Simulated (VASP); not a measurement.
# Cd7S8 (a cell with a defect) in VASP: a series of runs, part 2 of 2

VASP 6.6.1.

## 3. Single point, PBEsol

INCAR

```
  PREC = Accurate
  ENCUT = 520
  EDIFF = 1E-6
  ISMEAR = 0
  SIGMA = 0.05
  LREAL = Auto
  LASPH = True
  NELM = 100
  ALGO = Normal
  ISIF = 2
  LWAVE = False
  LCHARG = False
  GGA = PS
  NELECT = 134.0
  NBANDS = 79
```

KPOINTS

```
regular mesh
0
Gamma
  4 4 4
```

POSCAR

```
Cd7S8
1.0
   -5.8241960529      5.8241960529      0.0000000000
   -5.8241960529      0.0000000000      5.8241960529
    0.0000000000      5.8241960529      5.8241960529
Cd S
7 8
Direct
   -0.0120324761      0.5120324716      0.0120324761
    0.5120324716     -0.0120324761      0.0120324761
    0.5120324716      0.5120324716      0.4879675193
   -0.0120324761     -0.0120324761      0.0120324761
   -0.0120324761      0.5120324716      0.4879675193
    0.5120324716     -0.0120324761      0.4879675193
    0.0000000000      0.0000000000      0.4999999955
    0.6186219467      0.6186219467      0.1186219512
    0.1441341418      0.6186219467      0.1186219512
    0.6186219467      0.1441341418      0.1186219512
    0.6186219467      0.6186219467      0.6441341373
    0.1260614329      0.1260614329      0.1218156967
    0.1260614329      0.6218156922      0.6260614284
    0.6218156922      0.1260614329      0.6260614284
    0.1260614329      0.1260614329      0.6260614284
```

Potentials or basis: VASP PAW PBE potentials, release 64 (Cd, S).

Launch:

```bash
$ cat potpaw_PBE.64/Cd/POTCAR potpaw_PBE.64/S/POTCAR > POTCAR
$ mpirun -np 1 vasp_std > vasp.out
```

OUTCAR:

```text
PREC = Accurate
   ENCUT = 520
   EDIFF = 1E-6
   ISMEAR = 0
   LREAL = Auto
   LASPH = True
   NELM = 100
   ISIF = 2
   GGA = PS
   NELECT = 134.0

 ion  position               nearest neighbor table
   1  0.988  0.512  0.012-   9 2.50   8 2.50  12 2.60  13 2.60
   2  0.512  0.988  0.012-  10 2.50   8 2.50  12 2.60  14 2.60
   3  0.512  0.512  0.488-   8 2.50  11 2.50  13 2.60  14 2.60
   4  0.988  0.988  0.012-   9 2.50  10 2.50  12 2.60  15 2.60
   5  0.988  0.512  0.488-   9 2.50  11 2.50  15 2.60  13 2.60
   6  0.512  0.988  0.488-  10 2.50  11 2.50  15 2.60  14 2.60
   7  0.000  0.000  0.500-  15 2.54  12 2.54  13 2.54  14 2.54
   8  0.619  0.619  0.119-   3 2.50   2 2.50   1 2.50
   9  0.144  0.619  0.119-   1 2.50   5 2.50   4 2.50
  10  0.619  0.144  0.119-   6 2.50   2 2.50   4 2.50
  11  0.619  0.619  0.644-   3 2.50   5 2.50   6 2.50
  12  0.126  0.126  0.122-   7 2.54   4 2.60   1 2.60   2 2.60
[... 863 lines left out ...]

  FORCE on cell =-STRESS in cart. coord.  units (eV):
  Direction    XX          YY          ZZ          XY          YZ          ZX
  --------------------------------------------------------------------------------------
  -------------------------------------------------------------------------------------
  Total        9.9988376      9.9988376      9.9988376      0.0000000      0.0000000      0.0000000
  in kB       40.5435845     40.5435845     40.5435845      0.0000000      0.0000000      0.0000000
  external PRESSURE =      40.5435845 kB  Pullay stress =       0.0000000 kB

 VOLUME and BASIS-vectors are now :
 -----------------------------------------------------------------------------
  energy-cutoff  :      520.00
  volume of cell :      395.13
      direct lattice vectors                 reciprocal lattice vectors
    -5.824196053  5.824196053  0.000000000    -0.085848758  0.085848758 -0.085848758
    -5.824196053  0.000000000  5.824196053    -0.085848758 -0.085848758  0.085848758
     0.000000000  5.824196053  5.824196053     0.085848758  0.085848758  0.085848758

 POSITION                                       TOTAL-FORCE (eV/Angst)
 -----------------------------------------------------------------------------------
     -8.73629      5.82420      3.05226        -0.000000      0.000000     -0.000137
     -8.73629      3.05226      5.82420        -0.000000     -0.000137      0.000000
     -5.96436      5.82420      5.82420         0.000137      0.000000      0.000000
    -11.50823      5.82420      5.82420        -0.000137      0.000000      0.000000
     -8.73629      8.59614      5.82420        -0.000000      0.000137      0.000000
     -8.73629      5.82420      8.59614        -0.000000      0.000000      0.000137
      0.00000      2.91210      2.91210        -0.000000      0.000000      0.000000
     -7.20595      4.29385      4.29385         0.035678     -0.035678     -0.035678
     -4.44244      1.53034      4.29385        -0.035678      0.035678     -0.035678
     -4.44244      4.29385      1.53034        -0.035678     -0.035678      0.035678
     -7.20595      7.35454      7.35454         0.035678      0.035678      0.035678
     -1.46841      1.44368      1.44368        -0.005660     -0.005660     -0.005660
     -4.35578      4.38051      7.26788         0.005660      0.005660     -0.005660
     -4.35578      7.26788      4.38051         0.005660     -0.005660      0.005660
     -1.46841      4.38051      4.38051        -0.005660      0.005660      0.005660
 -----------------------------------------------------------------------------------
    total drift:                               -0.000037      0.000234      0.000234

  FREE ENERGIE OF THE ION-ELECTRON SYSTEM (eV)
  ---------------------------------------------------
  free  energy   TOTEN  =       -47.8040770052 eV

  energy  without entropy=      -47.8040770052  energy(sigma->0) =      -47.80407701
```

OSZICAR:

```text
N       E                     dE             d eps       ncg     rms          rms(c)
DAV:   1     0.979199444772E+03    0.97920E+03   -0.64176E+04  1264   0.155E+03
DAV:   2     0.200093856368E+02   -0.95919E+03   -0.93695E+03  1423   0.377E+02
DAV:   3    -0.512481604616E+02   -0.71258E+02   -0.70783E+02  1432   0.976E+01
DAV:   4    -0.526146075149E+02   -0.13664E+01   -0.13612E+01  1432   0.130E+01
DAV:   5    -0.526445903056E+02   -0.29983E-01   -0.29964E-01  1449   0.186E+00    0.210E+01
DAV:   6    -0.479021300377E+02    0.47425E+01   -0.12210E+01  1542   0.186E+01    0.172E+01
DAV:   7    -0.478514061082E+02    0.50724E-01   -0.33229E+00  1408   0.582E+00    0.835E+00
DAV:   8    -0.478183149716E+02    0.33091E-01   -0.50547E-01  1387   0.394E+00    0.904E-01
DAV:   9    -0.478025608832E+02    0.15754E-01   -0.91934E-02  1504   0.206E+00    0.261E-01
DAV:  10    -0.478036687091E+02   -0.11078E-02   -0.79587E-03  1426   0.332E-01    0.229E-01
DAV:  11    -0.478039469512E+02   -0.27824E-03   -0.56845E-04  1448   0.903E-02    0.986E-02
DAV:  12    -0.478040661220E+02   -0.11917E-03   -0.28804E-04  1408   0.802E-02    0.396E-02
DAV:  13    -0.478040716320E+02   -0.55100E-05   -0.44703E-05  1448   0.280E-02    0.257E-02
DAV:  14    -0.478040755730E+02   -0.39410E-05   -0.53887E-06  1136   0.886E-03    0.158E-02
DAV:  15    -0.478040769570E+02   -0.13840E-05   -0.34675E-06  1152   0.618E-03    0.683E-03
DAV:  16    -0.478040770052E+02   -0.48212E-07   -0.74655E-07   848   0.360E-03
   1 F= -.47804077E+02 E0= -.47804077E+02  d E =-.150410E-13
```

stdout:

```text
POSCAR found type information on POSCAR CdS
 POSCAR found :  2 types and      15 ions
 scaLAPACK will be used
 -----------------------------------------------------------------------------
|                                                                             |
|                                                                             |
|     You enforced a specific xc type in the INCAR file but a different       |
|     I HOPE YOU KNOW WHAT YOU ARE DOING!                                     |
|                                                                             |
 -----------------------------------------------------------------------------

 LDA part: xc-table for (Slater+PW92), standard interpolation
 POSCAR, INCAR and KPOINTS ok, starting setup
 FFT: planning ... GRIDC
 FFT: planning ... GRID_SOFT
 FFT: planning ... GRID
 WAVECAR not read
 entering main loop
 the old and the new charge density differ
 old charge density:   132.00000 new  134.00000
    0.210E+01
```

Wall time 7.9 min (1 thread of AMD EPYC 7R13 (Zen 3), shared host); peak memory 0.58 GiB.

Results:

| Property | Result |
| --- | --- |
| Free energy | -47.8041 eV |
| Largest force | 0.062 eV/Å |

Forces on the atoms (eV/Å):
```
Cd   0.000  0.000  0.000
Cd   0.000  0.000  0.000
Cd   0.000  0.000  0.000
Cd   0.000  0.000  0.000
Cd   0.000  0.000  0.000
Cd   0.000  0.000  0.000
Cd   0.000  0.000  0.000
S    0.036 -0.036 -0.036
S   -0.036  0.036 -0.036
S   -0.036 -0.036  0.036
S    0.036  0.036  0.036
S   -0.006 -0.006 -0.006
S    0.006  0.006 -0.006
S    0.006 -0.006  0.006
S   -0.006  0.006  0.006
```

Levels at points of the mesh, in eV from the Fermi level:
| k point | band 65 | band 66 | band 67 | band 68 | band 69 | band 70 |
| --- | --- | --- | --- | --- | --- | --- |
| (0.00, 0.00, 0.00) | -0.25 | -0.25 | -0.25 | 0.78 | 2.42 | 2.42 |
| (0.50, 0.00, 0.00) | -0.84 | -0.44 | -0.44 | 2.22 | 2.50 | 3.51 |
| (0.50, 0.50, 0.00) | -1.00 | -0.65 | -0.65 | 3.02 | 3.15 | 3.76 |

Caveat: the cell carries a net charge on a neutralising background, which shifts energy and pressure; the cell is charged against a uniform background, so pressure and absolute levels hang on convention; the PAW data sets were made with another functional, which shifts forces and pressure a little.

## 4. Single point, PBEsol

INCAR

```
  ALGO = Normal
  EDIFF = 1E-6
  ENCUT = 520
  GGA = PS
  ISIF = 2
  ISMEAR = 0
  LASPH = T
  LCHARG = F
  LREAL = Auto
  LWAVE = F
  NBANDS = 79
  NELECT = 134.0
  NELM = 80
  PREC = Accurate
  SIGMA = 0.05
```

KPOINTS

```
k-points
0
Gamma
  4 4 4
```

POSCAR

```
Cd7S8
1.0
   -5.8241960529      5.8241960529      0.0000000000
   -5.8241960529      0.0000000000      5.8241960529
    0.0000000000      5.8241960529      5.8241960529
Cd S
7 8
Direct
   -0.5120324716      0.5120324716      0.0120324761
    0.4879675193     -0.0120324761      0.0120324761
    0.4879675193      0.5120324716      0.4879675193
    0.0120324761     -0.0120324761      0.0120324761
    0.0120324761      0.5120324716      0.4879675193
    0.4999999955      0.0000000000      0.4999999955
    0.0120324761     -0.0120324761      0.4879675193
    0.6441341373      0.6186219467      0.1186219512
    0.1186219512      0.6186219467      0.1186219512
    0.6260614284      0.1260614329      0.1218156967
    0.6260614284      0.6218156922      0.6260614284
    0.1186219512      0.1441341418      0.1186219512
    0.1186219512      0.6186219467      0.6441341373
    0.6260614284      0.1260614329      0.6260614284
    0.1218156967      0.1260614329      0.6260614284
```

Launch:

```bash
$ cat potpaw_PBE.64/Cd/POTCAR potpaw_PBE.64/S/POTCAR > POTCAR
$ mpirun -np 1 vasp_std > vasp.out
```

Wall time 7.8 min (1 thread of AMD EPYC 7R13 (Zen 3), shared host); peak memory 0.58 GiB.

Results (log left out):

| Property | Result |
| --- | --- |
| Free energy | -47.8041 eV |
| Largest force | 0.062 eV/Å |

Forces on the atoms (eV/Å):
```
Cd   0.000  0.000  0.000
Cd   0.000  0.000  0.000
Cd   0.000  0.000  0.000
Cd   0.000  0.000  0.000
Cd   0.000  0.000  0.000
Cd   0.000  0.000  0.000
Cd   0.000  0.000  0.000
S   -0.036  0.036 -0.036
S    0.036 -0.036 -0.036
S   -0.006 -0.006 -0.006
S    0.006  0.006 -0.006
S   -0.036 -0.036  0.036
S    0.036  0.036  0.036
S   -0.006  0.006  0.006
S    0.006 -0.006  0.006
```

Levels at points of the mesh, in eV from the Fermi level:
| k point | band 65 | band 66 | band 67 | band 68 | band 69 | band 70 |
| --- | --- | --- | --- | --- | --- | --- |
| (0.00, 0.00, 0.00) | -0.25 | -0.25 | -0.25 | 0.78 | 2.42 | 2.42 |
| (0.50, 0.00, 0.00) | -0.84 | -0.44 | -0.44 | 2.22 | 2.50 | 3.51 |
| (0.50, 0.50, 0.00) | -1.00 | -0.65 | -0.65 | 3.02 | 3.15 | 3.76 |

Caveat: the cell carries a net charge on a neutralising background, which shifts energy and pressure; the cell is charged against a uniform background, so pressure and absolute levels hang on convention; the PAW data sets were made with another functional, which shifts forces and pressure a little.
